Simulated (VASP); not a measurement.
# FeO (R-3m) in VASP: a series of runs, part 2 of 2

VASP 6.6.1. The steps go on from the part before.

## Step 3: Single point, PBE+U, non-collinear spin, twin_end start, spin-orbit coupling

Contents of INCAR:

```
PREC = Accurate
ENCUT = 600
EDIFF = 1E-6
ISMEAR = 0
SIGMA = 0.05
LREAL = False
LASPH = True
NELM = 200
ALGO = Normal
ISIF = 2
LWAVE = False
LCHARG = False
LNONCOLLINEAR = True
MAGMOM = 0 0 3.92 0 0 0.69
LORBIT = 11
LSORBIT = True
GGA_COMPAT = False
LORBMOM = True
LMAXMIX = 4
LDAU = True
LDAUTYPE = 2
LDAUL = 2 -1
LDAUU = 5 0
LDAUJ = 0 0
LDAUPRINT = 1
GGA = PE
NBANDS = 26
```

Contents of KPOINTS:

```
Automatic mesh
0
Gamma
  8 8 8
```

Contents of POSCAR:

```
FeO
1.0
    1.5176821100      0.8762341800      2.5157945800
   -1.5176821100      0.8762341800      2.5157945800
    0.0000000000     -1.7524683500      2.5157945800
Fe O
1 1
Direct
    0.0000000000      0.0000000000      0.0000000000
    0.5000000000      0.5000000000      0.5000000000
```

Potentials or basis: VASP PAW PBE potentials, release 64 (Fe, O).

On the command line:

```sh
$ cat potpaw_PBE.64/Fe/POTCAR potpaw_PBE.64/O/POTCAR > POTCAR
$ mpirun -np 1 vasp_ncl > vasp.out
```

OUTCAR:

```text
PREC = Accurate
   ENCUT = 600
   EDIFF = 1E-6
   ISMEAR = 0
   LREAL = False
   LASPH = True
   NELM = 200
   ISIF = 2
   LNONCOLLINEAR = True
   LORBIT = 11
   LSORBIT = True
   GGA = PE

 ion  position               nearest neighbor table
   1  0.000  0.000  0.000-   2 2.16   2 2.16   2 2.16   2 2.16   2 2.16   2 2.16
   2  0.500  0.500  0.500-   1 2.16   1 2.16   1 2.16   1 2.16   1 2.16   1 2.16

  LATTYP: Found a trigonal (rhomboedric) cell.
 ALAT       =     3.0660019070
 COS(alpha) =     0.5099427872

  Lattice vectors:

 A1 = (   1.5176821100,   0.8762341800,   2.5157945800)
 A2 = (  -1.5176821100,   0.8762341800,   2.5157945800)
 A3 = (   0.0000000000,  -1.7524683500,   2.5157945800)

Analysis of symmetry for initial positions (statically):
=====================================================================
 Subroutine PRICEL returns:
 Original cell was already a primitive cell.

 Routine SETGRP: Setting up the symmetry group for a
 trigonal (rhombohedral) supercell.

 Subroutine GETGRP returns: Found 12 space group operations
 (whereof 12 operations were pure point group operations)
 out of a pool of 12 trial point group operations.

The static configuration has the point symmetry D_3d.

Analysis of symmetry for dynamics (positions and initial velocities):
=====================================================================
 Subroutine PRICEL returns:
 Original cell was already a primitive cell.

 Routine SETGRP: Setting up the symmetry group for a
 trigonal (rhombohedral) supercell.

 Subroutine GETGRP returns: Found 12 space group operations
 (whereof 12 operations were pure point group operations)
 out of a pool of 12 trial point group operations.

The dynamic configuration has the point symmetry D_3d.

Analysis of structural, dynamic, and magnetic symmetry:
=====================================================================
 Subroutine PRICEL returns:
 Original cell was already a primitive cell.

 Routine SETGRP: Setting up the symmetry group for a
 trigonal (rhombohedral) supercell.

 Subroutine GETGRP returns: Found  6 space group operations
 (whereof  6 operations were pure point group operations)
 out of a pool of 12 trial point group operations.

The overall configuration has the point symmetry S_6 .

 Subroutine INISYM returns: Found  6 space group operations
 (whereof  6 operations are pure point group operations),
 and found     1 'primitive' translations

----------------------------------------------------------------------------------------

                                     Primitive cell

  volume of cell :      20.0737

  direct lattice vectors                    reciprocal lattice vectors
     1.517682110  0.876234180  2.515794580     0.329449755  0.190207905  0.132496244
    -1.517682110  0.876234180  2.515794580    -0.329449755  0.190207905  0.132496244
     0.000000000 -1.752468350  2.515794580     0.000000000 -0.380415809  0.132496245

[... 891 lines left out ...]

  FORCE on cell =-STRESS in cart. coord.  units (eV):
  Direction    XX          YY          ZZ          XY          YZ          ZX
  --------------------------------------------------------------------------------------
  -------------------------------------------------------------------------------------
  Total        0.9832275      0.9832276      0.7979589      0.0000001      0.0000000     -0.0000000
  in kB       78.4760598     78.4760601     63.6888893      0.0000044      0.0000001     -0.0000000
  external PRESSURE =      73.5470031 kB  Pullay stress =       0.0000000 kB

 VOLUME and BASIS-vectors are now :
 -----------------------------------------------------------------------------
  energy-cutoff  :      600.00
  volume of cell :       20.07
      direct lattice vectors                 reciprocal lattice vectors
     1.517682110  0.876234180  2.515794580     0.329449755  0.190207905  0.132496244
    -1.517682110  0.876234180  2.515794580    -0.329449755  0.190207905  0.132496244
     0.000000000 -1.752468350  2.515794580     0.000000000 -0.380415809  0.132496245

 POSITION                                       TOTAL-FORCE (eV/Angst)
 -----------------------------------------------------------------------------------
      0.00000      0.00000      0.00000         0.000000      0.000000      0.000000
      0.00000      0.00000      3.77369        -0.000000      0.000000     -0.000000
 -----------------------------------------------------------------------------------
    total drift:                               -0.000000     -0.000000     -0.000000

  FREE ENERGIE OF THE ION-ELECTRON SYSTEM (eV)
  ---------------------------------------------------
  free  energy   TOTEN  =       -13.3190255500 eV

  energy  without entropy=      -13.3190255500  energy(sigma->0) =      -13.31902555

 orbital moment (x)

 # of ion     p       d       tot
 ----------------------------------------
  1         0.000  -0.000  -0.000
  2        -0.000   0.000  -0.000
 ----------------------------------------
           -0.000  -0.000  -0.000

 orbital moment (y)

 # of ion     p       d       tot
 ----------------------------------------
  1        -0.000   0.000   0.000
  2        -0.000   0.000  -0.000
 ----------------------------------------
           -0.000   0.000   0.000

 orbital moment (z)

 # of ion     p       d       tot
 ----------------------------------------
  1        -0.000   0.630   0.630
  2         0.022   0.000   0.022
 ----------------------------------------
            0.022   0.630   0.652

 Spin-Orbit-Coupling matrix elements

 Ion:    1  E_soc:     -0.0279485
 l=   1
     0.0000000    -0.0001463    -0.0001449
    -0.0001463     0.0000000    -0.0001463
    -0.0001449    -0.0001463     0.0000000
 l=   2
     0.0000000    -0.0002669     0.0000000    -0.0002669    -0.0152338
    -0.0002669     0.0000000    -0.0015244     0.0058134    -0.0002669
     0.0000000    -0.0015244     0.0000000    -0.0015244     0.0000000
    -0.0002669     0.0058134    -0.0015244     0.0000000    -0.0002669
    -0.0152338    -0.0002669     0.0000000    -0.0002669     0.0000000
 l=   3
     0.0000000     0.0000000     0.0000000     0.0000000     0.0000000     0.0000000     0.0000000
     0.0000000     0.0000000     0.0000000     0.0000000     0.0000000     0.0000000     0.0000000
     0.0000000     0.0000000     0.0000000     0.0000000     0.0000000     0.0000000     0.0000000
     0.0000000     0.0000000     0.0000000     0.0000000     0.0000000     0.0000000     0.0000000
     0.0000000     0.0000000     0.0000000     0.0000000     0.0000000     0.0000000     0.0000000
     0.0000000     0.0000000     0.0000000     0.0000000     0.0000000     0.0000000     0.0000000
     0.0000000     0.0000000     0.0000000     0.0000000     0.0000000     0.0000000     0.0000000

 Ion:    2  E_soc:     -0.0005685
 l=   1
     0.0000000    -0.0000236    -0.0002370
    -0.0000236     0.0000000    -0.0000236
    -0.0002370    -0.0000236     0.0000000
 l=   2
     0.0000000     0.0000000     0.0000000     0.0000000     0.0000000
     0.0000000     0.0000000     0.0000000     0.0000000     0.0000000
     0.0000000     0.0000000     0.0000000     0.0000000     0.0000000
     0.0000000     0.0000000     0.0000000     0.0000000     0.0000000
     0.0000000     0.0000000     0.0000000     0.0000000     0.0000000
 l=   3
     0.0000000     0.0000000     0.0000000     0.0000000     0.0000000     0.0000000     0.0000000
     0.0000000     0.0000000     0.0000000     0.0000000     0.0000000     0.0000000     0.0000000
     0.0000000     0.0000000     0.0000000     0.0000000     0.0000000     0.0000000     0.0000000
     0.0000000     0.0000000     0.0000000     0.0000000     0.0000000     0.0000000     0.0000000
     0.0000000     0.0000000     0.0000000     0.0000000     0.0000000     0.0000000     0.0000000
     0.0000000     0.0000000     0.0000000     0.0000000     0.0000000     0.0000000     0.0000000
     0.0000000     0.0000000     0.0000000     0.0000000     0.0000000     0.0000000     0.0000000

 total charge

# of ion       s       p       d       tot
------------------------------------------
    1        0.294   0.367   6.132   6.793
    2        1.548   3.479   0.000   5.027
--------------------------------------------------
tot          1.842   3.846   6.132  11.820

 magnetization (x)

# of ion       s       p       d       tot
------------------------------------------
    1        0.000   0.000   0.000   0.000
    2        0.000   0.000   0.000   0.000
--------------------------------------------------
tot          0.000   0.000   0.000   0.000

 magnetization (y)

# of ion       s       p       d       tot
------------------------------------------
    1        0.000   0.000   0.000   0.000
    2        0.000   0.000   0.000   0.000
--------------------------------------------------
tot          0.000   0.000   0.000   0.000

 magnetization (z)

# of ion       s       p       d       tot
------------------------------------------
    1        0.027   0.023   3.755   3.805
    2        0.020   0.133   0.000   0.153
--------------------------------------------------
tot          0.047   0.156   3.755   3.958
```

OSZICAR:

```text
N       E                     dE             d eps       ncg     rms          rms(c)
DAV:   1     0.128499305637E+03    0.12850E+03   -0.72694E+03  4872   0.146E+03
DAV:   2     0.379378231027E+00   -0.12812E+03   -0.11521E+03  4804   0.325E+02
DAV:   3    -0.145938522630E+02   -0.14973E+02   -0.14385E+02  5466   0.129E+02
[... 14 lines left out ...]
DAV:  18    -0.133189765925E+02    0.12686E-04   -0.15617E-04  4744   0.150E-01    0.183E-02
DAV:  19    -0.133190226625E+02   -0.46070E-04   -0.13014E-04  5362   0.162E-01    0.116E-02
DAV:  20    -0.133190242788E+02   -0.16162E-05   -0.62330E-05  5466   0.922E-02    0.443E-03
DAV:  21    -0.133190254501E+02   -0.11713E-05   -0.12056E-05  5606   0.480E-02    0.192E-03
DAV:  22    -0.133190255500E+02   -0.99938E-07   -0.35300E-06  5422   0.218E-02
   1 F= -.13319026E+02 E0= -.13319026E+02  d E =-.901186E-17  mag=     0.0000     0.0000     3.9979
```

stdout:

```text
POSCAR found type information on POSCAR FeO
 POSCAR found :  2 types and       2 ions
 scaLAPACK will be used
 LDA part: xc-table for (Slater+PW92), standard interpolation
 POSCAR, INCAR and KPOINTS ok, starting setup
 FFT: planning ... GRIDC
 FFT: planning ... GRID_SOFT
 FFT: planning ... GRID
 WAVECAR not read
 entering main loop
```

Run time: 4.9 min. Hardware: 1 thread of Oxide Virtual Turin-like, shared host; peak memory 0.23 GiB.

Results:

- Free energy: -13.3190 eV
- Pressure: 7.4 GPa
- Net moment: 4.00 μB per cell
- Valence electrons inside the program's atomic spheres: Fe 6.79; O 5.03

Stress tensor (GPa, compression positive):
```
7.85 0.00 0.00
0.00 7.85 0.00
0.00 0.00 6.37
```

Moments on the atoms (μB; x, y, z):
```
Fe  0.00 0.00 3.81
O   0.00 0.00 0.15
```

Caveat: the cell stands under pressure; a cell with one magnetic atom can't hold antiferromagnetic order, which such compounds often take. The state reached can hang on the start; a lower one may exist.
